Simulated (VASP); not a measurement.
# AgP3 (I4/mmm) in VASP: single point with PBE

Aim: the single point of AgP3 with PBE.

All numbers are computed with VASP 6.6.1; they aren't measurements. Logs are shortened: lines on timing, memory, paths and dates and some standing lists are left out, and cuts for length are marked.

## 1. The cell of the first run

The structure is tetragonal, space group I4/mmm (No. 139). The conventional cell has a = 4.001 Å, b = 4.001 Å, c = 8.938 Å, α = 90.00°, β = 90.00°, γ = 90.00°. Within 3.7 Å of Ag (site symmetry 4/mmm) lie 12 P at 2.83 to 3.00 Å. P (site symmetry 4/mmm) has 4 Ag at 2.83 Å and 8 P at 3.00 Å within 3.7 Å. P (site symmetry -4m2) has 8 P at 2.83 to 3.00 Å and 4 Ag at 3.00 Å within 3.7 Å.

## 2. Single point, PBE

Contents of INCAR:

```
SYSTEM = AgP3
ALGO = Normal
EDIFF = 1E-6
ENCUT = 500
GGA = PE
GGA_COMPAT = .False.
ISIF = 2
ISMEAR = 0
LASPH = .True.
LCHARG = .False.
LREAL = .False.
LWAVE = .False.
NBANDS = 21
NELM = 120
PREC = Accurate
SIGMA = 0.1
```

Contents of KPOINTS:

```
k-points
0
Gamma
  6 6 6
  0 0 0
```

Contents of POSCAR:

```
AgP3
1.0
   -2.0006057114      2.0006057114      4.4688854853
    2.0006057114     -2.0006057114      4.4688854853
    2.0006057114      2.0006057114     -4.4688854853
Ag P
1 3
Direct
    0.0000000000      0.0000000000      0.0000000000
    0.5000000000      0.5000000000      0.0000000000
    0.2500000000      0.7500000000      0.5000000000
    0.7500000000      0.2500000000      0.5000000000
```

Potentials or basis: VASP PAW PBE potentials, release 64 (Ag, P).

Run with:

```bash
$ cat potpaw_PBE.64/Ag/POTCAR potpaw_PBE.64/P/POTCAR > POTCAR
$ mpirun -np 1 vasp_std > vasp.out
```

OUTCAR:

```text
SYSTEM = AgP3
   EDIFF = 1E-6
   ENCUT = 500
   GGA = PE
   ISIF = 2
   ISMEAR = 0
   LASPH = .True.
   LREAL = .False.
   NELM = 120
   PREC = Accurate

 ion  position               nearest neighbor table
   1  0.000  0.000  0.000-   2 2.83   2 2.83   2 2.83   2 2.83   4 3.00   4 3.00   3 3.00   3 3.00
                             4 3.00   3 3.00   4 3.00   3 3.00
   2  0.500  0.500  0.000-   1 2.83   1 2.83   1 2.83   1 2.83
   3  0.250  0.750  0.500-   4 2.83   4 2.83   4 2.83   4 2.83   1 3.00   1 3.00   1 3.00   1 3.00

   4  0.750  0.250  0.500-   3 2.83   3 2.83   3 2.83   3 2.83   1 3.00   1 3.00   1 3.00   1 3.00

  LATTYP: Found a body centered tetragonal cell.
 ALAT       =     4.0012114228
 C/A-ratio  =     2.2337662338

  Lattice vectors:

 A1 = (  -2.0006057114,   2.0006057114,   4.4688854853)
 A2 = (   2.0006057114,  -2.0006057114,   4.4688854853)
 A3 = (   2.0006057114,   2.0006057114,  -4.4688854853)

Analysis of symmetry for initial positions (statically):
=====================================================================
 Subroutine PRICEL returns:
 Original cell was already a primitive cell.

 Routine SETGRP: Setting up the symmetry group for a
 body centered tetragonal supercell.

 Subroutine GETGRP returns: Found 16 space group operations
 (whereof 16 operations were pure point group operations)
 out of a pool of 16 trial point group operations.

The static configuration has the point symmetry D_4h.

Analysis of symmetry for dynamics (positions and initial velocities):
=====================================================================
 Subroutine PRICEL returns:
 Original cell was already a primitive cell.

 Routine SETGRP: Setting up the symmetry group for a
 body centered tetragonal supercell.

 Subroutine GETGRP returns: Found 16 space group operations
 (whereof 16 operations were pure point group operations)
 out of a pool of 16 trial point group operations.

The dynamic configuration has the point symmetry D_4h.

 Subroutine INISYM returns: Found 16 space group operations
 (whereof 16 operations are pure point group operations),
 and found     1 'primitive' translations

----------------------------------------------------------------------------------------

                                     Primitive cell

  volume of cell :      71.5455

  direct lattice vectors                    reciprocal lattice vectors
    -2.000605711  2.000605711  4.468885485     0.000000000  0.249924309  0.111884720
     2.000605711 -2.000605711  4.468885485     0.249924309  0.000000000  0.111884720
     2.000605711  2.000605711 -4.468885485     0.249924309  0.249924309  0.000000000

  length of vectors
     5.289213921  5.289213921  5.289213921     0.273825402  0.273825402  0.353446347

  position of ions in fractional coordinates (direct lattice)
     0.000000000  0.000000000  0.000000000
     0.500000000  0.500000000  0.000000000
     0.250000000  0.750000000  0.500000000
     0.750000000  0.250000000  0.500000000

  ion indices of the primitive-cell ions
   primitive index   ion index
                 1           1
                 2           2
                 3           3
                 4           4

----------------------------------------------------------------------------------------

 KPOINTS: k-points

Automatic generation of k-mesh.
 Grid dimensions read from file:
 generate k-points for:    6    6    6

 Generating k-lattice:

  Cartesian coordinates                     Fractional coordinates (reciprocal lattice)
     0.000000000  0.041654051  0.018647453     0.166666667  0.000000000 -0.000000000
     0.041654051  0.000000000  0.018647453     0.000000000  0.166666667 -0.000000000
     0.041654051  0.041654051  0.000000000     0.000000000  0.000000000  0.166666667

  Length of vectors
     0.045637567  0.045637567  0.058907725

  Shift w.r.t. Gamma in fractional coordinates (k-lattice)
     0.000000000  0.000000000  0.000000000

 Subroutine IBZKPT returns following result:
 ===========================================

 Found     30 irreducible k-points:

 Following reciprocal coordinates:
            Coordinates               Weight
  0.000000  0.000000  0.000000      1.000000
  0.166667 -0.000000  0.000000      8.000000
  0.333333 -0.000000  0.000000      8.000000
  0.500000 -0.000000  0.000000      4.000000
  0.166667  0.166667  0.000000      8.000000
  0.333333  0.166667  0.000000     16.000000
[... 16 lines left out ...]
 -0.333333 -0.333333  0.166667      8.000000
 -0.166667 -0.333333  0.166667      8.000000
 [... further k-points ...]
   k-points           NKPTS =     30   k-points in BZ     NKDIM =     30   number of bands    NBANDS=     21
   number of dos      NEDOS =    301   number of ions     NIONS =      4
   total plane-waves  NPLWV =  64000
   dimension x,y,z NGX =    40 NGY =   40 NGZ =   40
   dimension x,y,z NGXF=    80 NGYF=   80 NGZF=   80
   ions per type =               1   3
   NGX,Y,Z   is equivalent  to a cutoff of  12.57, 12.57, 12.57 a.u.
   NGXF,Y,Z  is equivalent  to a cutoff of  25.14, 25.14, 25.14 a.u.
 SYSTEM =  AgP3
   PREC   = accura    normal or accurate (medium, high low for compatibility)
   ISTART =      0    job   : 0-new  1-cont  2-samecut
   ICHARG =      2    charge: 1-file 2-atom 10-const
   ISPIN  =      1    spin polarized calculation?
   LNONCOLLINEAR =      F non collinear calculations
   LSORBIT =      F    spin-orbit coupling
   LASPH  =      T    aspherical Exc in radial PAW
   ENCUT  =  500.0 eV  36.75 Ry    6.06 a.u.   9.64  9.64  9.64*2*pi/ulx,y,z
   NELM   =    120;   NELMIN=  2; NELMDL= -5     # of ELM steps
   EDIFF  = 0.1E-05   stopping-criterion for ELM
   LREAL  =      F    real-space projection
   EDIFFG = 0.1E-04   stopping-criterion for IOM
   NSW    =      0    number of steps for IOM
   IBRION =     -1    ionic relax: 0-MD 1-quasi-New 2-CG
   NFREE  =      0    steps in history (QN), initial steepest desc. (CG)
   ISIF   =      2    stress and relaxation
   ISYM   =      2    0-nonsym 1-usesym 2-fastsym
   POTIM  = 0.5000    time-step for ionic-motion
   TEBEG  =    0.0;   TEEND  =   0.0 temperature during run
   PSTRESS=    0.0 pullay stress
   NELECT =      26.0000    total number of electrons
   NUPDOWN=      -1.0000    fix difference up-down
   EMIN   =  10.00;   EMAX   =-10.00  energy-range for DOS
   EFERMI =   0.00;   METHOD = LEGACY
   ISMEAR =     0;   SIGMA  =   0.10  broadening in eV -4-tet -1-fermi 0-gaus
   EFERMI_NEDOS =   21; number of points for ismear=-14 and -15
   IALGO  =     38    algorithm
   IMIX   =      4    mixing-type and parameters
     AMIX     =   0.40;   BMIX     =  1.00
     AMIX_MAG =   1.60;   BMIX_MAG =  1.00
  volume/ion in A,a.u.               =      17.89       120.70
  Fermi-wavevector in a.u.,A,eV,Ry     =   1.168257  2.207686 18.569576  1.364825
  Thomas-Fermi vector in A             =   2.304747
   LORBIT       =      0    0 simple, 1 ext, 2 COOP (PROOUT), +10 PAW based schemes
   GGA     = PE    functional components
   LHFCALC =     F    Hartree Fock is set to
   AEXX    =    0.0000 exact exchange contribution
   IVDW    =     0    specifies the selected vdW correction
   LEPSILON=     F    determine dielectric tensor
   LRPA    =     F    only Hartree local field effects (RPA)
 non-spin polarized calculation
 Gauss-broadening in eV      SIGMA  =   0.10
  energy-cutoff  :      500.00
  volume of cell :       71.55
 maximum number of plane-waves:      1836
 NGX is ok and might be reduce to    40

 number of electron      25.9999998 magnetization

 Free energy of the ion-electron system (eV)
  ---------------------------------------------------
  ext. energy  EPLUGINS =         0.00000000
  ---------------------------------------------------
  free energy    TOTEN  =       -15.72312964 eV

  energy without entropy =      -15.70902791  energy(sigma->0) =      -15.71607878

 E-fermi :   7.2945     XC(G=0): -10.9003

 val. band max:        7.2879539034   @ k =  -0.1667  -0.1667   0.1667
 cond. band min:       7.3165654835   @ k =  -0.1667   0.1667   0.0000
 fundamental gap:      0.0286115801
 Fermi energy:         7.2944909348

 k-point     1 :       0.0000    0.0000    0.0000
  band No.  band energies     occupation
      1      -6.3128      2.00000
      2      -1.4643      2.00000
      3       0.1267      2.00000
      4       2.1069      2.00000
      5       2.1367      2.00000
      6       2.1367      2.00000
[... 13 lines left out ...]
     20      14.3948      0.00000
     21      16.0941      0.00000

 k-point     2 :       0.1667   -0.0000    0.0000
  band No.  band energies     occupation
      1      -6.0466      2.00000
      2      -1.5942      2.00000
      3      -0.7150      2.00000
      4       1.9658      2.00000
      5       2.2415      2.00000
      6       2.2585      2.00000
[... 13 lines left out ...]
     20      15.4381      0.00000
     21      15.8442      0.00000

 k-point     3 :       0.3333   -0.0000    0.0000
  band No.  band energies     occupation
      1      -5.2773      2.00000
      2      -2.4941      2.00000
      3      -1.4595      2.00000
      4       1.4733      2.00000
      5       2.1532      2.00000
      6       2.5205      2.00000
[... 13 lines left out ...]
     20      13.9185      0.00000
     21      15.4056      0.00000
[... 457 lines left out ...]
 k-point    23 :      -0.3333   -0.3333    0.1667
  band No.  band energies     occupation
      1      -5.2564      2.00000
      2      -3.0117      2.00000
      3      -1.2956      2.00000
      4       1.7329      2.00000
      5       2.4639      2.00000
      6       2.6162      2.00000
[... 13 lines left out ...]
     20      14.1419      0.00000
     21      14.7255      0.00000

 k-point    24 :      -0.1667   -0.3333    0.1667
  band No.  band energies     occupation
      1      -5.7249      2.00000
      2      -2.5938      2.00000
      3      -0.8562      2.00000
      4       2.2664      2.00000
      5       2.3139      2.00000
      6       2.6327      2.00000
[... 13 lines left out ...]
     20      14.3866      0.00000
     21      14.9554      0.00000

 [... further k-points ...]

------------------------ aborting loop because EDIFF is reached ----------------------------------------

  FORCE on cell =-STRESS in cart. coord.  units (eV):
  Direction    XX          YY          ZZ          XY          YZ          ZX
  --------------------------------------------------------------------------------------
  -------------------------------------------------------------------------------------
  Total       -3.2554081     -3.2554081     -2.6199397      0.0000000      0.0000000      0.0000000
  in kB      -72.9010531    -72.9010531    -58.6704806      0.0000000      0.0000000      0.0000000
  external PRESSURE =     -68.1575289 kB  Pullay stress =       0.0000000 kB

 VOLUME and BASIS-vectors are now :
 -----------------------------------------------------------------------------
  energy-cutoff  :      500.00
  volume of cell :       71.55
      direct lattice vectors                 reciprocal lattice vectors
    -2.000605711  2.000605711  4.468885485     0.000000000  0.249924309  0.111884720
     2.000605711 -2.000605711  4.468885485     0.249924309  0.000000000  0.111884720
     2.000605711  2.000605711 -4.468885485     0.249924309  0.249924309  0.000000000

 POSITION                                       TOTAL-FORCE (eV/Angst)
 -----------------------------------------------------------------------------------
      0.00000      0.00000      0.00000        -0.000000      0.000000     -0.000000
      0.00000      0.00000      4.46889        -0.000000      0.000000     -0.000000
      2.00061      0.00000      2.23444        -0.000000     -0.000000      0.000000
      0.00000      2.00061      2.23444         0.000000      0.000000     -0.000000
 -----------------------------------------------------------------------------------
    total drift:                               -0.000000     -0.000000      0.000000

  FREE ENERGIE OF THE ION-ELECTRON SYSTEM (eV)
  ---------------------------------------------------
  free  energy   TOTEN  =       -15.7231296395 eV

  energy  without entropy=      -15.7090279140  energy(sigma->0) =      -15.71607878
```

Wall time 46 s (1 thread of Intel Xeon (Emerald Rapids), shared host); peak memory 0.25 GiB.

What came out:

```yaml
Free_energy: -15.7231 eV
Pressure: -6.8 GPa
Band_gap_on_the_k_mesh: zero (bands 13 and 14 overlap by 0.77 eV)
```

Caveat: the cell stands under tension.

The gap in the log of VASP goes by the Fermi energy; the results here count the filled bands.